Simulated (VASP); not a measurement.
# MoW14 (a cell with a defect) in VASP: a series of runs

Runs on MoW14 (a cell with a defect). Level: PBE+D3(BJ). Tasks: relaxation of the atoms.

Everything below comes from runs of VASP 6.6.1. Logs are shortened: lines on timing, memory, paths and dates and some standing lists are left out, and cuts for length are marked.

## (1) The cell of the first run

The cell holds a defect, 15 atoms: a = 6.320 Å, b = 6.320 Å, c = 6.320 Å, α = 90.00°, β = 90.00°, γ = 90.00°.

## (2) Relaxation of the atoms, PBE+D3(BJ)

File INCAR:

```
SYSTEM = MoW14
PREC = Accurate
ENCUT = 520
EDIFF = 1E-6
ISMEAR = -1
SIGMA = 0.15
LREAL = Auto
LASPH = .True.
NELM = 100
ALGO = Normal
ISIF = 2
LWAVE = .False.
LCHARG = .False.
GGA = PE
IVDW = 12
IBRION = 2
NSW = 80
EDIFFG = -0.03
KPAR = 4
```

File KPOINTS:

```
regular mesh
0
Gamma
  3 3 3
  0 0 0
```

File POSCAR:

```
MoW14
1.0
    6.3200000000      0.0000000000      0.0000000000
    0.0000000000      6.3200000000      0.0000000000
    0.0000000000      0.0000000000      6.3200000000
Mo W
1 14
Direct
    0.2500000000     -0.2500000000     -0.2500000000
    0.5000000000      0.0000000000      0.0000000000
    0.0000000000      0.5000000000      0.0000000000
    0.0000000000      0.0000000000      0.5000000000
    0.2500000000      0.2500000000      0.2500000000
    0.5000000000      0.5000000000      0.0000000000
    0.5000000000      0.0000000000      0.5000000000
    0.7500000000      0.2500000000      0.2500000000
    0.0000000000      0.5000000000      0.5000000000
    0.2500000000      0.7500000000      0.2500000000
    0.2500000000      0.2500000000      0.7500000000
    0.5000000000      0.5000000000      0.5000000000
    0.7500000000      0.7500000000      0.2500000000
    0.7500000000      0.2500000000      0.7500000000
    0.7500000000      0.7500000000      0.7500000000
```

Potentials or basis: VASP PAW PBE potentials, release 64 (Mo_sv, W_sv).

The run is started by

```bash
cat potpaw_PBE.64/Mo_sv/POTCAR potpaw_PBE.64/W_sv/POTCAR > POTCAR
mpirun -np 4 vasp_std > vasp.out
```

OUTCAR:

```text
SYSTEM = MoW14
   PREC = Accurate
   ENCUT = 520
   EDIFF = 1E-6
   ISMEAR = -1
   LREAL = Auto
   LASPH = .True.
   NELM = 100
   ISIF = 2
   GGA = PE
   IVDW = 12
   IBRION = 2
   NSW = 80
   EDIFFG = -0.03
 IVDW          = 12

 ion  position               nearest neighbor table
   1  0.250  0.750  0.750-   2 2.74   3 2.74   4 2.74   6 2.74   7 2.74   9 2.74  12 2.74  11 3.16
                            10 3.16  15 3.16  10 3.16  11 3.16  15 3.16
   2  0.500  0.000  0.000-   1 2.74   5 2.74   8 2.74  10 2.74  11 2.74  13 2.74  14 2.74  15 2.74
                             6 3.16   7 3.16   7 3.16   6 3.16
   3  0.000  0.500  0.000-   1 2.74   5 2.74   8 2.74  10 2.74  11 2.74  13 2.74  14 2.74  15 2.74
                             9 3.16   6 3.16   9 3.16   6 3.16
   4  0.000  0.000  0.500-   1 2.74   5 2.74   8 2.74  10 2.74  11 2.74  13 2.74  14 2.74  15 2.74
                             9 3.16   7 3.16   9 3.16   7 3.16
   5  0.250  0.250  0.250-   2 2.74   3 2.74   4 2.74   6 2.74   7 2.74   9 2.74  12 2.74  10 3.16
                            11 3.16   8 3.16  11 3.16  10 3.16   8 3.16
   6  0.500  0.500  0.000-   1 2.74   5 2.74   8 2.74  10 2.74  11 2.74  13 2.74  14 2.74  15 2.74
                             2 3.16   3 3.16  12 3.16  12 3.16   2 3.16   3 3.16
   7  0.500  0.000  0.500-   1 2.74   5 2.74   8 2.74  10 2.74  11 2.74  13 2.74  14 2.74  15 2.74
                             2 3.16   4 3.16  12 3.16   2 3.16  12 3.16   4 3.16
   8  0.750  0.250  0.250-   2 2.74   3 2.74   4 2.74   6 2.74   7 2.74   9 2.74  12 2.74   5 3.16
                            13 3.16  14 3.16  14 3.16  13 3.16   5 3.16
   9  0.000  0.500  0.500-   1 2.74   5 2.74   8 2.74  10 2.74  11 2.74  13 2.74  14 2.74  15 2.74
                             3 3.16   4 3.16  12 3.16   3 3.16   4 3.16  12 3.16
  10  0.250  0.750  0.250-   2 2.74   3 2.74   4 2.74   6 2.74   7 2.74   9 2.74  12 2.74   1 3.16
                             5 3.16  13 3.16   1 3.16   5 3.16  13 3.16
  11  0.250  0.250  0.750-   2 2.74   3 2.74   4 2.74   6 2.74   7 2.74   9 2.74  12 2.74   1 3.16
                             5 3.16  14 3.16   5 3.16   1 3.16  14 3.16
  12  0.500  0.500  0.500-   1 2.74   5 2.74   8 2.74  10 2.74  11 2.74  13 2.74  14 2.74  15 2.74
                             9 3.16   7 3.16   6 3.16   6 3.16   7 3.16   9 3.16
  13  0.750  0.750  0.250-   2 2.74   3 2.74   4 2.74   6 2.74   7 2.74   9 2.74  12 2.74  10 3.16
                             8 3.16  15 3.16  15 3.16   8 3.16  10 3.16
  14  0.750  0.250  0.750-   2 2.74   3 2.74   4 2.74   6 2.74   7 2.74   9 2.74  12 2.74  11 3.16
                             8 3.16  15 3.16   8 3.16  15 3.16  11 3.16
  15  0.750  0.750  0.750-   2 2.74   3 2.74   4 2.74   6 2.74   7 2.74   9 2.74  12 2.74   1 3.16
                            13 3.16  14 3.16  13 3.16  14 3.16   1 3.16

  LATTYP: Found a simple cubic cell.
 ALAT       =     6.3200000000

  Lattice vectors:

 A1 = (   6.3200000000,   0.0000000000,   0.0000000000)
 A2 = (   0.0000000000,   6.3200000000,   0.0000000000)
 A3 = (   0.0000000000,   0.0000000000,   6.3200000000)

Analysis of symmetry for initial positions (statically):
=====================================================================
 Subroutine PRICEL returns:
 Original cell was already a primitive cell.

 Routine SETGRP: Setting up the symmetry group for a
 simple cubic supercell.

[... 120 lines left out ...]
   LNONCOLLINEAR =      F non collinear calculations
   LSORBIT =      F    spin-orbit coupling
   LASPH  =      T    aspherical Exc in radial PAW
   ENCUT  =  520.0 eV  38.22 Ry    6.18 a.u.  11.75 11.75 11.75*2*pi/ulx,y,z
   NELM   =    100;   NELMIN=  2; NELMDL= -5     # of ELM steps
   EDIFF  = 0.1E-05   stopping-criterion for ELM
   LREAL  =      T    real-space projection
   EDIFFG = -.3E-01   stopping-criterion for IOM
   NSW    =     80    number of steps for IOM
   IBRION =      2    ionic relax: 0-MD 1-quasi-New 2-CG
   NFREE  =      1    steps in history (QN), initial steepest desc. (CG)
   ISIF   =      2    stress and relaxation
   ISYM   =      2    0-nonsym 1-usesym 2-fastsym
   POTIM  = 0.5000    time-step for ionic-motion
   TEBEG  =    0.0;   TEEND  =   0.0 temperature during run
   PSTRESS=    0.0 pullay stress
   NELECT =     210.0000    total number of electrons
   NUPDOWN=      -1.0000    fix difference up-down
   EMIN   =  10.00;   EMAX   =-10.00  energy-range for DOS
   EFERMI =   0.00;   METHOD = LEGACY
   ISMEAR =    -1;   SIGMA  =   0.15  broadening in eV -4-tet -1-fermi 0-gaus
   EFERMI_NEDOS =   21; number of points for ismear=-14 and -15
   IALGO  =     38    algorithm
   IMIX   =      4    mixing-type and parameters
     AMIX     =   0.40;   BMIX     =  1.00
     AMIX_MAG =   1.60;   BMIX_MAG =  1.00
  volume/ion in A,a.u.               =      16.83       113.57
  Fermi-wavevector in a.u.,A,eV,Ry     =   1.539681  2.909576 32.254225  2.370619
  Thomas-Fermi vector in A             =   2.645875
   LORBIT       =      0    0 simple, 1 ext, 2 COOP (PROOUT), +10 PAW based schemes
   GGA     = PE    functional components
   LHFCALC =     F    Hartree Fock is set to
   AEXX    =    0.0000 exact exchange contribution
   IVDW    =    12    specifies the selected vdW correction
   LEPSILON=     F    determine dielectric tensor
   LRPA    =     F    only Hartree local field effects (RPA)
 conjugate gradient relaxation of ions
 non-spin polarized calculation
  energy-cutoff  :      520.00
  volume of cell :      252.44
 maximum number of plane-waves:      6859
   NGX = 23   NGY = 23   NGZ = 23

--------------------------------------- Ionic step        1  -------------------------------------------

 number of electron     210.0000011 magnetization

 Free energy of the ion-electron system (eV)
  ---------------------------------------------------
  ext. energy  EPLUGINS =         0.00000000
  ---------------------------------------------------
  free energy    TOTEN  =      -189.21231129 eV

  energy without entropy =     -188.48799499  energy(sigma->0) =     -188.85015314

------------------------ aborting loop because EDIFF is reached ----------------------------------------

 Edisp (eV)   -9.81632

 E8    (eV) :    -5.0048
[... 150 lines left out ...]
--------------------------------------- Ionic step        4  -------------------------------------------

 number of electron     210.0000004 magnetization

 Free energy of the ion-electron system (eV)
  ---------------------------------------------------
  ext. energy  EPLUGINS =         0.00000000
  ---------------------------------------------------
  free energy    TOTEN  =      -189.27842773 eV

  energy without entropy =     -188.54164647  energy(sigma->0) =     -188.91003710

 E-fermi :  10.3177     XC(G=0): -13.1997

 val. band max:       10.3173372846   @ k =   0.0000   0.3333   0.3333
 cond. band min:      10.3984223404   @ k =   0.3333   0.3333   0.3333
 fundamental gap:      0.0810850557
 Fermi energy:        10.3176551915

 k-point     1 :       0.0000    0.0000    0.0000
  band No.  band energies     occupation
      1     -63.5878      2.00000
      2     -63.5112      2.00000
      3     -63.5112      2.00000
      4     -63.5016      2.00000
      5     -63.5016      2.00000
      6     -63.5005      2.00000
[... 709 lines left out ...]
    116      12.5747      0.00000
    117      12.5747      0.00000
 [bands above 117 left out]

------------------------ aborting loop because EDIFF is reached ----------------------------------------

 Edisp (eV)   -9.81803

 E8    (eV) :    -5.0059
[... 38 lines left out ...]
  FREE ENERGIE OF THE ION-ELECTRON SYSTEM (eV)
  ---------------------------------------------------
  free  energy   TOTEN  =      -199.0964622780 eV

  energy  without entropy=     -198.3596810179  energy(sigma->0) =     -198.72807165

 reached required accuracy - stopping structural energy minimisation
```

CONTCAR:

```text
MoW14
   1.00000000000000
     6.3200000000000003    0.0000000000000000    0.0000000000000000
     0.0000000000000000    6.3200000000000003    0.0000000000000000
     0.0000000000000000    0.0000000000000000    6.3200000000000003
  Mo              W
     1    14
Direct
     0.2474448009396620    0.7525551990603380    0.7525551990603380
[... 19 lines left out ...]
  0.00000000E+00  0.00000000E+00  0.00000000E+00
  0.00000000E+00  0.00000000E+00  0.00000000E+00
  0.00000000E+00  0.00000000E+00  0.00000000E+00
  0.00000000E+00  0.00000000E+00  0.00000000E+00
  0.00000000E+00  0.00000000E+00  0.00000000E+00
  0.00000000E+00  0.00000000E+00  0.00000000E+00
  0.00000000E+00  0.00000000E+00  0.00000000E+00
  0.00000000E+00  0.00000000E+00  0.00000000E+00
  0.00000000E+00  0.00000000E+00  0.00000000E+00
  0.00000000E+00  0.00000000E+00  0.00000000E+00
  0.00000000E+00  0.00000000E+00  0.00000000E+00
```

It took 8 min on 4 MPI ranks of Intel Xeon Platinum 8375C at 2.90GHz (Ice Lake), shared host; peak memory 0.43 GiB.

What came out:

```yaml
Free_energy: -199.0965 eV
Energy_gained_by_relaxing: 4.5 meV/atom
Ionic_steps: 4
Pressure_after_relaxing: -6.6 GPa
Largest_force_after_relaxing: 0.012 eV/Å
Dispersion_energy_per_atom: -0.655 eV
```

Forces on the atoms (eV/Å):
```
Mo  -0.007  0.007  0.007
W    0.001 -0.002 -0.002
W    0.002 -0.001 -0.002
W    0.002 -0.002 -0.001
W   -0.002 -0.003 -0.003
W   -0.001  0.001 -0.004
W   -0.001 -0.004  0.001
W    0.000  0.000  0.000
W    0.004  0.001  0.001
W    0.004 -0.004  0.008
W    0.004  0.008 -0.004
W   -0.005  0.005  0.005
W    0.003  0.002 -0.003
W    0.003 -0.003  0.002
W   -0.008 -0.004 -0.004
```

Step by step:
| step | energy change (eV) | largest force (eV/Å) | pressure (GPa) |
| --- | --- | --- | --- |
| 1 | 0.0000 | 0.6368 | -5.89 |
| 2 | -0.0676 | 0.0386 | -6.66 |
| 3 | -0.0677 | 0.0365 | -6.64 |
| 4 | -0.0678 | 0.0121 | -6.64 |

Final structure:
```cif
data_structure
_symmetry_space_group_name_H-M 'P 1'
_symmetry_Int_Tables_number 1
_cell_length_a 6.3200
_cell_length_b 6.3200
_cell_length_c 6.3200
_cell_angle_alpha 90.000
_cell_angle_beta 90.000
_cell_angle_gamma 90.000
_cell_volume 252.44
loop_
_atom_site_label
_atom_site_type_symbol
_atom_site_fract_x
_atom_site_fract_y
_atom_site_fract_z
_atom_site_occupancy
Mo1 Mo 0.24744 0.75256 0.75256 1
W1 W 0.49994 0.99984 0.99984 1
W2 W 0.00016 0.50006 0.99984 1
W3 W 0.00016 0.99984 0.50006 1
W4 W 0.24742 0.24724 0.24724 1
W5 W 0.49972 0.50028 0.99995 1
W6 W 0.49972 0.99995 0.50028 1
W7 W 0.75264 0.24736 0.24736 1
W8 W 0.00005 0.50028 0.50028 1
W9 W 0.24758 0.75242 0.24757 1
W10 W 0.24758 0.24757 0.75242 1
W11 W 0.49963 0.50037 0.50037 1
W12 W 0.75276 0.75258 0.24724 1
W13 W 0.75276 0.24724 0.75258 1
W14 W 0.75243 0.75242 0.75242 1
```

Caveat: spin-orbit coupling is left out, which moves the levels of the heavy elements.

[end of part 1 of 2]
